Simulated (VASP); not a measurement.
Wanted: the native input for a VASP 6.6.1 run.

```yaml
Task: single point
Functional: LDA
Potentials_or_basis: VASP PAW LDA potentials, release 64 (Al, N, Ti_sv)
Cutoff: 520 eV
k_mesh: 1 × 1 × 1, shifted
Occupations: fermi-dirac, width 0.01 eV
Spin: no spin polarisation
Dipole_correction: no
Further_INCAR_settings: LREAL = Auto; ALGO = Normal; EDIFF = 1e-06; NBANDS = 92
```

The structure of TiAl16N16 (a cell with a defect) lies in POSCAR:

```
TiAl16N16
1.0
    6.2595139100      0.0000000600      0.0000000000
   -3.1297570100      5.4208980300      0.0000000000
    0.0000000000      0.0000000000     10.0348065900
Al N Ti
16 16 1
Direct
    0.3598534800      0.1740769500      0.2347079200
    0.1628072800      0.3284925400      0.5071658800
    0.3284765900      0.1652843700      0.7501713100
    0.1633481400      0.3324155700      1.0030021400
    0.3344879600      0.6655834700      0.2569998300
    0.1744603800      0.8241718400      0.5081539700
    0.3349416400      0.6652520600      0.7554549700
    0.1674917400      0.8325423600      1.0000168700
    0.8105617700      0.1887594100      0.2488988000
    0.6627126400      0.3360672800      0.5036846400
    0.8337617000      0.1666038700      0.7501057900
    0.6651663100      0.3349597900      0.9805240100
    0.8252486700      0.6399780400      0.2351896800
    0.6714743800      0.8369270200      0.5074703600
    0.8347777700      0.6709200600      0.7502402300
    0.6685216400      0.8372770600      1.0029985200
    0.3467958800      0.1690209800      0.4337164600
    0.1606495400      0.3264991500      0.1944108000
    0.3251331800      0.1652098800      0.9392080500
    0.1672948200      0.3345385800      0.6946972000
    0.3365086100      0.6634114100      0.4453484400
    0.1698071200      0.8293778800      0.1901666500
    0.3339467300      0.6672868100      0.9448697800
    0.1700863600      0.8297242400      0.6948764400
    0.8188205300      0.1816461400      0.4383188900
    0.6643235000      0.3356142300      0.1649845900
    0.8334138800      0.1675399200      0.9390891100
    0.6657115200      0.3332194600      0.6963376600
    0.8284495500      0.6513711100      0.4332729100
    0.6737886300      0.8405781600      0.1942687700
    0.8349798400      0.6745851200      0.9392280700
    0.6662035900      0.8328580300      0.6950098900
    0.0006285700     -0.0005536400      0.3477612700
```

One way to write it, as run:

INCAR

```
ALGO = Normal ; EDIFF = 1E-6
ENCUT = 520 ; GGA = CA
GGA_COMPAT = False ; ISIF = 2
ISMEAR = -1 ; LASPH = True
LCHARG = False ; LREAL = Auto
LWAVE = False ; NBANDS = 92
NELM = 120 ; PREC = Accurate
SIGMA = 0.01
```

KPOINTS

```
Automatic mesh
0
Gamma
  1 1 1
  0.25 0.25 0.25
```

Potentials or basis: VASP PAW LDA potentials, release 64 (Al, N, Ti_sv).

Launch:

```bash
$ cat potpaw_LDA.64/Al/POTCAR potpaw_LDA.64/N/POTCAR potpaw_LDA.64/Ti_sv/POTCAR > POTCAR
$ mpirun -np 1 vasp_std > vasp.out
```

Results of the run:

| Quantity | Value |
| --- | --- |
| Pressure | 0.0 GPa |
| Largest force | 0.962 eV/Å |
| Band gap on the k mesh | 0.11 eV |

Caveat: the k points lie up to 0.58 Å⁻¹ apart.

It took 12 min on 1 thread of Intel Xeon 8481C, with other jobs on the host, peak memory 0.41 GiB.
